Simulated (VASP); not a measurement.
# Al in VASP: single point with PBEsol+D3(BJ)

Aim: the single point of Al with PBEsol+D3(BJ).

Program: VASP 6.6.1. These are calculated values, not measurements. Logs are shortened: lines on timing, memory, paths and dates and some standing lists are left out, and cuts for length are marked.

**1. The cell of the first run**

The cell holds a slab with vacuum, 16 atoms: a = 5.411 Å, b = 5.411 Å, c = 26.902 Å, α = 90.00°, β = 90.00°, γ = 120.00°.

**2. Single point, PBEsol+D3(BJ)**

INCAR

```
ALGO = Normal ; DIPOL = 0.5 0.5 0.395
EDIFF = 1E-6 ; ENCUT = 400
GGA = PS ; GGA_COMPAT = F
IDIPOL = 3 ; ISIF = 2
ISMEAR = 1 ; IVDW = 12
LASPH = T ; LCHARG = F
LDIPOL = T ; LREAL = F
LWAVE = F ; NBANDS = 38
NELM = 120 ; NELMDL = -8
PREC = Accurate ; SIGMA = 0.1
```

KPOINTS

```
k-points
0
Gamma
  9 9 1
```

POSCAR

```
Al
1.0
    0.0000000285      5.4106619145      0.0000000000
   -4.6857706835     -2.7053309326      0.0000000000
    0.0000000000      0.0000000000     26.9020495396
Al
16
Direct
    0.0000000000      0.0000000000      0.2602032232
    0.0000000000      0.5000000000      0.2602032232
    0.5000000000      1.0000000000      0.2602032232
    0.5000000000      0.5000000000      0.2602032232
    0.3328605726      0.1669325584      0.3502149079
    0.3330674416      0.6659280142      0.3502149079
    0.8340719858      0.1671394274      0.3502149079
    0.8333333333      0.6666666667      0.3509686778
    0.6658860933      0.3314125596      0.4389215792
    0.6655264664      0.8341139067      0.4389215792
    0.1666666667      0.3333333333      0.4393141110
    0.1685874404      0.8344735336      0.4389215792
    0.0006600318      0.5007842730      0.5269942383
   -0.0007842730     -0.0001242412      0.5269942383
    0.5001242412      0.4993399682      0.5269942383
    0.5000000000      0.0000000000      0.5358608800
```

Potentials or basis: VASP PAW PBE potentials, release 64 (Al).

The run is started by

```bash
cat potpaw_PBE.64/Al/POTCAR > POTCAR
mpirun -np 1 vasp_std > vasp.out
```

OUTCAR:

```text
EDIFF = 1E-6
   ENCUT = 400
   GGA = PS
   ISIF = 2
   ISMEAR = 1
   IVDW = 12
   LASPH = T
   LREAL = F
   NELM = 120
   NELMDL = -8
   PREC = Accurate
 IVDW          = 12

 ion  position               nearest neighbor table
   1  0.000  0.000  0.260-   4 2.71   4 2.71   3 2.71   3 2.71   2 2.71   2 2.71   5 2.88   7 2.88
                             8 2.90
   2  0.000  0.500  0.260-   3 2.71   3 2.71   4 2.71   4 2.71   1 2.71   1 2.71   7 2.88   6 2.88
                             8 2.90
   3  0.500  0.000  0.260-   2 2.71   2 2.71   1 2.71   1 2.71   4 2.71   4 2.71   7 2.88   6 2.88
                             5 2.88
   4  0.500  0.500  0.260-   1 2.71   1 2.71   2 2.71   2 2.71   3 2.71   3 2.71   6 2.88   5 2.88
                             8 2.90
   5  0.333  0.167  0.350-   7 2.70   6 2.70   8 2.70   8 2.71   7 2.71   6 2.71  12 2.85   9 2.85
                            11 2.86   1 2.88   4 2.88   3 2.88
   6  0.333  0.666  0.350-   7 2.70   5 2.70   8 2.70   8 2.71   7 2.71   5 2.71  10 2.85  12 2.85
                            11 2.86   4 2.88   2 2.88   3 2.88
   7  0.834  0.167  0.350-   6 2.70   5 2.70   8 2.70   8 2.71   6 2.71   5 2.71   9 2.85  10 2.85
                            11 2.86   2 2.88   1 2.88   3 2.88
   8  0.833  0.667  0.351-   6 2.70   5 2.70   7 2.70   7 2.71   5 2.71   6 2.71  10 2.84  12 2.84
                             9 2.84   4 2.90   1 2.90   2 2.90
   9  0.666  0.331  0.439-  12 2.69  10 2.69  11 2.70  11 2.71  12 2.72  10 2.72  15 2.84   8 2.84
                            13 2.84   7 2.85   5 2.85  16 3.04
  10  0.666  0.834  0.439-  12 2.69   9 2.69  11 2.70  11 2.71  12 2.72   9 2.72  14 2.84   8 2.84
                            15 2.84   6 2.85   7 2.85  16 3.04
  11  0.167  0.333  0.439-  10 2.70   9 2.70  12 2.70  10 2.71   9 2.71  12 2.71  15 2.83  14 2.83
                            13 2.83   5 2.86   7 2.86   6 2.86
  12  0.169  0.834  0.439-   9 2.69  10 2.69  11 2.70  11 2.71   9 2.72  10 2.72  13 2.84   8 2.84
                            14 2.84   5 2.85   6 2.85  16 3.04
  13  0.001  0.501  0.527-  15 2.70  14 2.70  15 2.71  14 2.71  16 2.71  16 2.72  11 2.83  12 2.84
                             9 2.84
  14  0.999  1.000  0.527-  15 2.70  13 2.70  15 2.71  13 2.71  16 2.71  16 2.72  11 2.83  10 2.84
                            12 2.84
  15  0.500  0.499  0.527-  14 2.70  13 2.70  14 2.71  13 2.71  16 2.71  16 2.72  11 2.83   9 2.84
                            10 2.84
  16  0.500  0.000  0.536-  13 2.71  14 2.71  15 2.71  13 2.72  14 2.72  15 2.72  12 3.04   9 3.04
                            10 3.04

  LATTYP: Found a hexagonal cell.
 ALAT       =     5.4106619145
 C/A-ratio  =     4.9720440798

  Lattice vectors:

 A1 = (   0.0000000285,   5.4106619145,   0.0000000000)
 A2 = (  -4.6857706835,  -2.7053309326,   0.0000000000)
 A3 = (   0.0000000000,   0.0000000000,  26.9020495396)

Analysis of symmetry for initial positions (statically):
=====================================================================
 Subroutine PRICEL returns:
 Original cell was already a primitive cell.

 Routine SETGRP: Setting up the symmetry group for a
 hexagonal supercell.

 Subroutine GETGRP returns: Found  3 space group operations
 (whereof  1 operations were pure point group operations)
 out of a pool of 24 trial point group operations.

The static configuration has the point symmetry C_1 .
 The point group associated with its full space group is C_3 .

Analysis of symmetry for dynamics (positions and initial velocities):
=====================================================================
 Subroutine PRICEL returns:
 Original cell was already a primitive cell.

 Routine SETGRP: Setting up the symmetry group for a
 hexagonal supercell.

 Subroutine GETGRP returns: Found  3 space group operations
 (whereof  1 operations were pure point group operations)
 out of a pool of 24 trial point group operations.

The dynamic configuration has the point symmetry C_1 .
 The point group associated with its full space group is C_3 .

 Subroutine INISYM returns: Found  3 space group operations
 (whereof  1 operations are pure point group operations),
 and found     1 'primitive' translations

----------------------------------------------------------------------------------------

                                     Primitive cell

  volume of cell :     682.0509

  direct lattice vectors                    reciprocal lattice vectors
     0.000000029  5.410661915  0.000000000    -0.106706032  0.184820271  0.000000000
    -4.685770684 -2.705330933  0.000000000    -0.213412066  0.000000001  0.000000000
[... 68 lines left out ...]
 Following reciprocal coordinates:
            Coordinates               Weight
  0.000000  0.000000  0.000000      1.000000
  0.111111  0.000000  0.000000      6.000000
  0.222222  0.000000  0.000000      6.000000
  0.333333  0.000000  0.000000      6.000000
  0.444444  0.000000  0.000000      6.000000
  0.111111  0.111111  0.000000      6.000000
  0.222222  0.111111  0.000000      6.000000
 -0.222222  0.333333  0.000000      6.000000
  0.333333  0.111111  0.000000      6.000000
 -0.333333  0.444444  0.000000      6.000000
  0.444444  0.111111  0.000000      6.000000
  0.222222  0.222222  0.000000      6.000000
  0.333333  0.222222  0.000000      6.000000
 -0.333333 -0.444444  0.000000      6.000000
  0.333333  0.333333  0.000000      2.000000
   k-points           NKPTS =     15   k-points in BZ     NKDIM =     15   number of bands    NBANDS=     38
   number of dos      NEDOS =    301   number of ions     NIONS =     16
   total plane-waves  NPLWV = 233280
   dimension x,y,z NGX =    36 NGY =   36 NGZ =  180
   dimension x,y,z NGXF=    72 NGYF=   72 NGZF=  360
   ions per type =              16
   NGX,Y,Z   is equivalent  to a cutoff of  11.06, 11.06, 11.12 a.u.
   NGXF,Y,Z  is equivalent  to a cutoff of  22.12, 22.12, 22.25 a.u.
 SYSTEM =  unknown system
   PREC   = accura    normal or accurate (medium, high low for compatibility)
   ISTART =      0    job   : 0-new  1-cont  2-samecut
   ICHARG =      2    charge: 1-file 2-atom 10-const
   ISPIN  =      1    spin polarized calculation?
   LNONCOLLINEAR =      F non collinear calculations
   LSORBIT =      F    spin-orbit coupling
   LASPH  =      T    aspherical Exc in radial PAW
   ENCUT  =  400.0 eV  29.40 Ry    5.42 a.u.   8.82  8.82 43.87*2*pi/ulx,y,z
   NELM   =    120;   NELMIN=  2; NELMDL= -8     # of ELM steps
   EDIFF  = 0.1E-05   stopping-criterion for ELM
   LREAL  =      F    real-space projection
   EDIFFG = 0.1E-04   stopping-criterion for IOM
   NSW    =      0    number of steps for IOM
   IBRION =     -1    ionic relax: 0-MD 1-quasi-New 2-CG
   NFREE  =      0    steps in history (QN), initial steepest desc. (CG)
   ISIF   =      2    stress and relaxation
   ISYM   =      2    0-nonsym 1-usesym 2-fastsym
   POTIM  = 0.5000    time-step for ionic-motion
   TEBEG  =    0.0;   TEEND  =   0.0 temperature during run
   PSTRESS=    0.0 pullay stress
   NELECT =      48.0000    total number of electrons
   NUPDOWN=      -1.0000    fix difference up-down
   EMIN   =  10.00;   EMAX   =-10.00  energy-range for DOS
   EFERMI =   0.00;   METHOD = LEGACY
   ISMEAR =     1;   SIGMA  =   0.10  broadening in eV -4-tet -1-fermi 0-gaus
   EFERMI_NEDOS =   21; number of points for ismear=-14 and -15
   IALGO  =     38    algorithm
   IMIX   =      4    mixing-type and parameters
     AMIX     =   0.40;   BMIX     =  1.00
     AMIX_MAG =   1.60;   BMIX_MAG =  1.00
  volume/ion in A,a.u.               =      42.63       287.67
  Fermi-wavevector in a.u.,A,eV,Ry     =   0.675901  1.277267  6.215712  0.456842
  Thomas-Fermi vector in A             =   1.753054
   LORBIT       =      0    0 simple, 1 ext, 2 COOP (PROOUT), +10 PAW based schemes
   GGA     = PS    functional components
   LHFCALC =     F    Hartree Fock is set to
   AEXX    =    0.0000 exact exchange contribution
   IVDW    =    12    specifies the selected vdW correction
   LEPSILON=     F    determine dielectric tensor
   LRPA    =     F    only Hartree local field effects (RPA)
 non-spin polarized calculation
 Methfessel and Paxton  Order N= 1 SIGMA  =   0.10
  energy-cutoff  :      400.00
  volume of cell :      682.05
 maximum number of plane-waves:     12441
   NGX = 17   NGY = 17   NGZ = 87

 dipolmoment           0.000000      0.000000     -0.000072 electrons x Angstroem

 number of electron      48.0000000 magnetization

 dipolmoment           0.000000      0.000000      0.000226 electrons x Angstroem

 Free energy of the ion-electron system (eV)
  ---------------------------------------------------
  ext. energy  EPLUGINS =         0.00000000
  ---------------------------------------------------
  free energy    TOTEN  =       -61.83822509 eV

  energy without entropy =      -61.83218116  energy(sigma->0) =      -61.83621045

 E-fermi :   0.5720     XC(G=0):  -4.4652

 val. band max:        0.5553629734   @ k =   0.3333   0.1111   0.0000
 cond. band min:       0.5770058899   @ k =   0.1111   0.1111   0.0000
 fundamental gap:      0.0216429165
 Fermi energy:         0.5719704850

 k-point     1 :       0.0000    0.0000    0.0000
  band No.  band energies     occupation
      1     -10.7654      2.00000
      2      -9.7475      2.00000
      3      -8.2476      2.00000
      4      -6.1912      2.00000
      5      -4.3390      2.00000
      6      -4.3390      2.00000
[... 574 lines left out ...]
     35       4.2778      0.00000
     36       4.3048      0.00000
 [bands above 36 left out]

------------------------ aborting loop because EDIFF is reached ----------------------------------------

 vacuum level on the upper side and lower side of the slab       (xc-potential included)        -0.088        -0.090

 Edisp (eV)   -3.98093

 E8    (eV) :    -2.7438

  FORCE on cell =-STRESS in cart. coord.  units (eV):
  Direction    XX          YY          ZZ          XY          YZ          ZX
  --------------------------------------------------------------------------------------
  -------------------------------------------------------------------------------------
  Total       5.92010     5.92010    -0.61211    -0.00000    -0.00000     0.00000
  in kB      13.90666    13.90666    -1.43788    -0.00000    -0.00000     0.00000
  external pressure =        8.79 kB  Pullay stress =        0.00 kB

 VOLUME and BASIS-vectors are now :
 -----------------------------------------------------------------------------
  energy-cutoff  :      400.00
  volume of cell :      682.05
      direct lattice vectors                 reciprocal lattice vectors
     0.000000029  5.410661915  0.000000000    -0.106706032  0.184820271  0.000000000
    -4.685770684 -2.705330933  0.000000000    -0.213412066  0.000000001  0.000000000
     0.000000000  0.000000000 26.902049540     0.000000000  0.000000000  0.037171889

 POSITION                                       TOTAL-FORCE (eV/Angst)
 -----------------------------------------------------------------------------------
      0.00000      0.00000      7.00000         0.012879     -0.000154      0.040371
     -2.34289     -1.35267      7.00000        -0.006573     -0.011076      0.040371
      0.00000      2.70533      7.00000         0.000000     -0.000000      0.033128
     -2.34289      1.35267      7.00000        -0.006306      0.011230      0.040371
     -0.78221      1.34939      9.42150         0.012016      0.027019     -0.015977
     -3.12039      0.00056      9.42150        -0.029407     -0.003104     -0.015977
[... 8 lines left out ...]
     -2.33979      1.35512     14.17723        -0.016973     -0.004868      0.099855
      0.00000      2.70533     14.41576         0.000000     -0.000000     -0.292583
 -----------------------------------------------------------------------------------
    total drift:                                0.000000      0.000000      0.000020

  FREE ENERGIE OF THE ION-ELECTRON SYSTEM (eV)
  ---------------------------------------------------
  free  energy   TOTEN  =       -65.8191552936 eV

  energy  without entropy=      -65.8131113591  energy(sigma->0) =      -65.81714065

 vacuum level on the upper side and lower side of the slab         4.583         4.581
```

Run time: 9.2 min. Hardware: 1 thread of Intel Xeon (Emerald Rapids), shared host; peak memory 0.58 GiB.

What came out:

```yaml
Free_energy: -65.8192 eV
Largest_force: 0.293 eV/Å
Band_gap_on_the_k_mesh: zero (bands 24 and 25 overlap by 1.25 eV)
Dispersion_energy_per_atom: -0.249 eV
```

Forces in eV/Å, atoms in the order of the input:
```
Al   0.013  0.000  0.040
Al  -0.007 -0.011  0.040
Al   0.000  0.000  0.033
Al  -0.006  0.011  0.040
Al   0.012  0.027 -0.016
Al  -0.029 -0.003 -0.016
Al   0.017 -0.024 -0.016
Al   0.000  0.000 -0.059
Al   0.018 -0.003  0.027
Al  -0.012 -0.014  0.027
Al   0.000  0.000 -0.136
Al  -0.007  0.017  0.027
Al   0.013 -0.012  0.100
Al   0.004  0.017  0.100
Al  -0.017 -0.005  0.100
Al   0.000  0.000 -0.293
```

Levels at points of the mesh, in eV from the Fermi level:
```tsv
k point	band 21	band 22	band 23	band 24	band 25	band 26	band 27	band 28
(0.00, 0.00, 0.00)	-1.89	-1.87	-1.87	-1.36	-0.19	-0.19	-0.17	-0.16
```

Caveat: the PAW data sets were made with another functional, which shifts forces and pressure a little.

The gap in the log of VASP goes by the Fermi energy; the results here count the filled bands.